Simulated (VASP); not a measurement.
# CoO (I4/mmm) in VASP: single point with PBEsol+U

Aim: the single point of CoO with PBEsol+U.

Everything below comes from runs of VASP 6.6.1. Logs are shortened: lines on timing, memory, paths and dates and some standing lists are left out, and cuts for length are marked.

### 1 The cell of the first run

Symmetry: I4/mmm, No. 139, tetragonal system. The conventional cell has a = 3.016 Å, b = 3.016 Å, c = 4.215 Å, α = 90.00°, β = 90.00°, γ = 90.00°. Co (site symmetry 4/mmm) has 6 O at 2.11 to 2.13 Å within 2.8 Å. O (site symmetry 4/mmm) has 6 Co at 2.11 to 2.13 Å within 2.8 Å.

### 2 Single point, PBEsol+U

The input, INCAR:

```
SYSTEM = CoO
ALGO = Normal ; EDIFF = 1E-6
ENCUT = 600 ; GGA = PS
GGA_COMPAT = .FALSE. ; ISIF = 2
ISMEAR = 0 ; LASPH = .TRUE.
LCHARG = .FALSE. ; LDAU = .TRUE.
LDAUJ = 0 0 ; LDAUL = 2 -1
LDAUPRINT = 1 ; LDAUTYPE = 2
LDAUU = 4 0 ; LMAXMIX = 4
LREAL = .FALSE. ; LWAVE = .FALSE.
NBANDS = 23 ; NELM = 200
PREC = Accurate ; SIGMA = 0.05
```

The input, KPOINTS:

```
k-points
0
G
  10 10 10
  0 0 0
```

The input, POSCAR:

```
CoO
1.0
   -1.5080004400      1.5080004400      2.1072503600
    3.0160008800     -3.0160008800      4.2145007200
    1.5080004400      1.5080004400     -2.1072503600
Co O
2 2
Direct
    0.0000000000      0.0000000000      0.0000000000
    0.0000000000      0.5000000000      0.0000000000
    0.5000000000      0.2500000000      0.0000000000
    0.5000000000      0.7500000000      0.0000000000
```

Potentials or basis: VASP PAW PBE potentials, release 64 (Co, O).

On the command line:

```bash
cat potpaw_PBE.64/Co/POTCAR potpaw_PBE.64/O/POTCAR > POTCAR
mpirun -np 1 vasp_std > vasp.out
```

OUTCAR:

```text
SYSTEM = CoO
   EDIFF = 1E-6
   ENCUT = 600
   GGA = PS
   ISIF = 2
   ISMEAR = 0
   LASPH = .TRUE.
   LREAL = .FALSE.
   NELM = 200
   PREC = Accurate

 ion  position               nearest neighbor table
   1  0.000  0.000  0.000-   3 2.11   4 2.11   4 2.13   3 2.13   3 2.13   4 2.13   2 3.00   2 3.00
                             2 3.00   2 3.00   2 3.02   2 3.02
   2  0.000  0.500  0.000-   4 2.11   3 2.11   4 2.13   3 2.13   4 2.13   3 2.13   1 3.00   1 3.00
                             1 3.00   1 3.00   1 3.02   1 3.02
   3  0.500  0.250  0.000-   2 2.11   1 2.11   2 2.13   1 2.13   2 2.13   1 2.13
   4  0.500  0.750  0.000-   1 2.11   2 2.11   2 2.13   1 2.13   1 2.13   2 2.13

  LATTYP: Found a base centered monoclinic cell.
 ALAT       =     5.1824972385
 B/A-ratio  =     0.5819589941
 C/A-ratio  =     1.0000000000
 COS(beta)  =    -0.3226474583

  Lattice vectors:

 A1 = (   1.5080004400,  -1.5080004400,  -2.1072503600)
 A2 = (   1.5080004400,   1.5080004400,  -2.1072503600)
 A3 = (   3.0160008800,   0.0000000000,   4.2145007200)

Analysis of symmetry for initial positions (statically):
=====================================================================
 Subroutine PRICEL returns following result:

  LATTYP: Found a body centered tetragonal cell.
 ALAT       =     3.0160008800
 C/A-ratio  =     1.3973804676

  Lattice vectors:

 A1 = (  -1.5080004400,   1.5080004400,   2.1072503600)
 A2 = (   1.5080004400,  -1.5080004400,   2.1072503600)
 A3 = (   1.5080004400,   1.5080004400,  -2.1072503600)

   2 primitive cells build up your supercell.

 Routine SETGRP: Setting up the symmetry group for a
 base centered monoclinic supercell.

 Subroutine GETGRP returns: Found  4 space group operations
 (whereof  4 operations were pure point group operations)
 out of a pool of  4 trial point group operations.

The static configuration has the point symmetry C_2h.

Analysis of symmetry for dynamics (positions and initial velocities):
=====================================================================
 Subroutine PRICEL returns following result:

  LATTYP: Found a body centered tetragonal cell.
 ALAT       =     3.0160008800
 C/A-ratio  =     1.3973804676

  Lattice vectors:

 A1 = (  -1.5080004400,   1.5080004400,   2.1072503600)
 A2 = (   1.5080004400,  -1.5080004400,   2.1072503600)
 A3 = (   1.5080004400,   1.5080004400,  -2.1072503600)

   2 primitive cells build up your supercell.

 Routine SETGRP: Setting up the symmetry group for a
 base centered monoclinic supercell.

 Subroutine GETGRP returns: Found  4 space group operations
 (whereof  4 operations were pure point group operations)
 out of a pool of  4 trial point group operations.

The dynamic configuration has the point symmetry C_2h.

 Subroutine INISYM returns: Found  4 space group operations
 (whereof  4 operations are pure point group operations),
 and found     2 'primitive' translations

----------------------------------------------------------------------------------------

[... 117 lines left out ...]
 LDA+U is selected, type is set to LDAUTYPE =  2
   angular momentum for each species LDAUL =     2   -1
   U (eV)           for each species LDAUU =   4.0  0.0
   J (eV)           for each species LDAUJ =   0.0  0.0
   GGA     = PS    functional components
   LHFCALC =     F    Hartree Fock is set to
   AEXX    =    0.0000 exact exchange contribution
   IVDW    =     0    specifies the selected vdW correction
   LEPSILON=     F    determine dielectric tensor
   LRPA    =     F    only Hartree local field effects (RPA)
 non-spin polarized calculation
 Gauss-broadening in eV      SIGMA  =   0.05
  energy-cutoff  :      600.00
  volume of cell :       38.34
 maximum number of plane-waves:      1299
   NGX = 11   NGY = 23   NGZ = 11

atom =   1  type =  1  l = 2

 onsite density matrix

spin component  1

  0.4381 -0.0000  0.0000  0.0000  0.0000
 -0.0000  0.9608  0.0000 -0.0000  0.0000
  0.0000  0.0000  0.3730  0.0000 -0.0000
  0.0000 -0.0000  0.0000  0.9608 -0.0000
  0.0000  0.0000 -0.0000 -0.0000  0.9595

spin component  2

  0.4381 -0.0000  0.0000  0.0000  0.0000
 -0.0000  0.9608  0.0000 -0.0000  0.0000
  0.0000  0.0000  0.3730  0.0000 -0.0000
  0.0000 -0.0000  0.0000  0.9608 -0.0000
  0.0000  0.0000 -0.0000 -0.0000  0.9595

 occupancies and eigenvectors

  o =  0.3730  v =  0.0000  0.0000 -1.0000  0.0001 -0.0001  0.0000  0.0000  0.0000  0.0000  0.0000      0.0000  0.0000  0.0000  0.0000  0.0000  0.0000  0.0000  0.0000  0.0000  0.0000
  o =  0.3730  v =  0.0000  0.0000  0.0000  0.0000  0.0000  0.0000  0.0000 -1.0000  0.0001 -0.0001      0.0000  0.0000  0.0000  0.0000  0.0000  0.0000  0.0000  0.0000  0.0000  0.0000
  o =  0.4381  v =  1.0000  0.0001  0.0000 -0.0000 -0.0000  0.0000  0.0000  0.0000  0.0000  0.0000      0.0000  0.0000  0.0000  0.0000  0.0000  0.0000  0.0000  0.0000  0.0000  0.0000
  o =  0.4381  v =  0.0000  0.0000  0.0000  0.0000  0.0000  1.0000  0.0001  0.0000 -0.0000 -0.0000      0.0000  0.0000  0.0000  0.0000  0.0000  0.0000  0.0000  0.0000  0.0000  0.0000
  o =  0.9595  v =  0.0000 -0.0000 -0.0001  0.0244  0.9997  0.0000  0.0000  0.0000  0.0000  0.0000      0.0000  0.0000  0.0000  0.0000  0.0000  0.0000  0.0000  0.0000  0.0000  0.0000
  o =  0.9595  v =  0.0000  0.0000  0.0000  0.0000  0.0000  0.0000 -0.0000 -0.0001  0.0244  0.9997      0.0000  0.0000  0.0000  0.0000  0.0000  0.0000  0.0000  0.0000  0.0000  0.0000
  o =  0.9608  v =  0.0000  0.0000  0.0000  0.0000  0.0000  0.0000 -0.0000 -0.0001 -0.9997  0.0244      0.0000  0.0000  0.0000  0.0000  0.0000  0.0000  0.0000  0.0000  0.0000  0.0000
  o =  0.9608  v =  0.0000 -0.0000 -0.0001 -0.9997  0.0244  0.0000  0.0000  0.0000  0.0000  0.0000      0.0000  0.0000  0.0000  0.0000  0.0000  0.0000  0.0000  0.0000  0.0000  0.0000
  o =  0.9608  v =  0.0000  0.0000  0.0000  0.0000  0.0000  0.0001 -1.0000  0.0000  0.0000 -0.0000      0.0000  0.0000  0.0000  0.0000  0.0000  0.0000  0.0000  0.0000  0.0000  0.0000
  o =  0.9608  v =  0.0001 -1.0000  0.0000  0.0000 -0.0000  0.0000  0.0000  0.0000  0.0000  0.0000      0.0000  0.0000  0.0000  0.0000  0.0000  0.0000  0.0000  0.0000  0.0000  0.0000

atom =   2  type =  1  l = 2

 onsite density matrix

spin component  1

  0.4381 -0.0000  0.0000  0.0000  0.0000
 -0.0000  0.9608  0.0000 -0.0000  0.0000
  0.0000  0.0000  0.3730  0.0000 -0.0000
  0.0000 -0.0000  0.0000  0.9608 -0.0000
  0.0000  0.0000 -0.0000 -0.0000  0.9595

spin component  2

  0.4381 -0.0000  0.0000  0.0000  0.0000
 -0.0000  0.9608  0.0000 -0.0000  0.0000
  0.0000  0.0000  0.3730  0.0000 -0.0000
  0.0000 -0.0000  0.0000  0.9608 -0.0000
  0.0000  0.0000 -0.0000 -0.0000  0.9595

 occupancies and eigenvectors

  o =  0.3730  v =  0.0000  0.0000 -1.0000  0.0001 -0.0001  0.0000  0.0000  0.0000  0.0000  0.0000      0.0000  0.0000  0.0000  0.0000  0.0000  0.0000  0.0000  0.0000  0.0000  0.0000
  o =  0.3730  v =  0.0000  0.0000  0.0000  0.0000  0.0000  0.0000  0.0000 -1.0000  0.0001 -0.0001      0.0000  0.0000  0.0000  0.0000  0.0000  0.0000  0.0000  0.0000  0.0000  0.0000
  o =  0.4381  v =  1.0000  0.0001  0.0000 -0.0000 -0.0000  0.0000  0.0000  0.0000  0.0000  0.0000      0.0000  0.0000  0.0000  0.0000  0.0000  0.0000  0.0000  0.0000  0.0000  0.0000
  o =  0.4381  v =  0.0000  0.0000  0.0000  0.0000  0.0000  1.0000  0.0001  0.0000 -0.0000 -0.0000      0.0000  0.0000  0.0000  0.0000  0.0000  0.0000  0.0000  0.0000  0.0000  0.0000
  o =  0.9595  v = -0.0000  0.0000  0.0001 -0.0244 -0.9997  0.0000  0.0000  0.0000  0.0000  0.0000      0.0000  0.0000  0.0000  0.0000  0.0000  0.0000  0.0000  0.0000  0.0000  0.0000
  o =  0.9595  v =  0.0000  0.0000  0.0000  0.0000  0.0000 -0.0000  0.0000  0.0001 -0.0244 -0.9997      0.0000  0.0000  0.0000  0.0000  0.0000  0.0000  0.0000  0.0000  0.0000  0.0000
  o =  0.9608  v =  0.0000  0.0000  0.0000  0.0000  0.0000 -0.0000  0.0000  0.0001  0.9997 -0.0244      0.0000  0.0000  0.0000  0.0000  0.0000  0.0000  0.0000  0.0000  0.0000  0.0000
  o =  0.9608  v = -0.0000  0.0000  0.0001  0.9997 -0.0244  0.0000  0.0000  0.0000  0.0000  0.0000      0.0000  0.0000  0.0000  0.0000  0.0000  0.0000  0.0000  0.0000  0.0000  0.0000
  o =  0.9608  v =  0.0000  0.0000  0.0000  0.0000  0.0000  0.0001 -1.0000  0.0000  0.0000 -0.0000      0.0000  0.0000  0.0000  0.0000  0.0000  0.0000  0.0000  0.0000  0.0000  0.0000
  o =  0.9608  v =  0.0001 -1.0000  0.0000  0.0000 -0.0000  0.0000  0.0000  0.0000  0.0000  0.0000      0.0000  0.0000  0.0000  0.0000  0.0000  0.0000  0.0000  0.0000  0.0000  0.0000

 number of electron      30.0000012 magnetization

 Free energy of the ion-electron system (eV)
  ---------------------------------------------------
  ext. energy  EPLUGINS =         0.00000000
  ---------------------------------------------------
  free energy    TOTEN  =       -21.86100974 eV

  energy without entropy =      -21.85390318  energy(sigma->0) =      -21.85745646

 E-fermi :   7.8625     XC(G=0): -12.6893

 val. band max:        7.8616113953   @ k =   0.5000   0.0000   0.5000
 cond. band min:       7.8652206212   @ k =   0.5000  -0.1000   0.1000
 fundamental gap:      0.0036092260
 Fermi energy:         7.8625335307

 k-point     1 :       0.0000    0.0000    0.0000
  band No.  band energies     occupation
      1     -12.5734      2.00000
      2     -11.3407      2.00000
      3      -0.5599      2.00000
      4       2.2962      2.00000
      5       2.3284      2.00000
      6       4.3758      2.00000
[... 613 lines left out ...]
     22      17.9305      0.00000
     23      19.0636      0.00000

 [... further k-points ...]

------------------------ aborting loop because EDIFF is reached ----------------------------------------

  FORCE on cell =-STRESS in cart. coord.  units (eV):
  Direction    XX          YY          ZZ          XY          YZ          ZX
  --------------------------------------------------------------------------------------
  -------------------------------------------------------------------------------------
  Total       -6.6659650     -6.6696419     -7.1577116      0.0000000      0.0000000      0.0062070
  in kB     -278.5893776   -278.7430457   -299.1408442      0.0000000      0.0000000      0.2594087
  external PRESSURE =    -285.4910892 kB  Pullay stress =       0.0000000 kB

 VOLUME and BASIS-vectors are now :
 -----------------------------------------------------------------------------
  energy-cutoff  :      600.00
  volume of cell :       38.34
      direct lattice vectors                 reciprocal lattice vectors
    -1.508000440  1.508000440  2.107250360     0.000000000  0.331564890  0.237276030
     3.016000880 -3.016000880  4.214500720     0.165782445  0.000000000  0.118638015
     1.508000440  1.508000440 -2.107250360     0.331564890  0.331564890  0.000000000

 POSITION                                       TOTAL-FORCE (eV/Angst)
 -----------------------------------------------------------------------------------
      0.00000      0.00000      0.00000        -0.000000      0.000000     -0.000000
      1.50800     -1.50800      2.10725        -0.000000     -0.000000      0.000000
      0.00000      0.00000      2.10725         0.000000     -0.000000      0.000000
      1.50800     -1.50800      4.21450         0.000000      0.000000     -0.000000
 -----------------------------------------------------------------------------------
    total drift:                               -0.000000      0.000000     -0.000000

  FREE ENERGIE OF THE ION-ELECTRON SYSTEM (eV)
  ---------------------------------------------------
  free  energy   TOTEN  =       -21.8610097392 eV

  energy  without entropy=      -21.8539031830  energy(sigma->0) =      -21.85745646
```

Run time: 8.6 min. Hardware: 1 thread of AMD EPYC 7R13, shared host; peak memory 0.38 GiB.

Results:

- Free energy: -21.8610 eV
- Pressure: -28.5 GPa
- Band gap on the k mesh: zero (bands 15 and 16 overlap by 1.38 eV)

Eigenvalues of the final occupation matrices:
```tsv
site	spin	trace	eigenvalues
site 1 d	1	3.69	0.37 0.44 0.96 0.96 0.96
site 1 d	2	3.69	0.37 0.44 0.96 0.96 0.96
site 2 d	1	3.69	0.37 0.44 0.96 0.96 0.96
site 2 d	2	3.69	0.37 0.44 0.96 0.96 0.96
```

Caveat: the cell stands under tension; the PAW data sets were made with another functional, which shifts forces and pressure a little; the run has no spin polarisation; U without spin polarisation on a metal has little footing. Spin polarisation is off, so any magnetic state and its effect on volume and gap are missing.
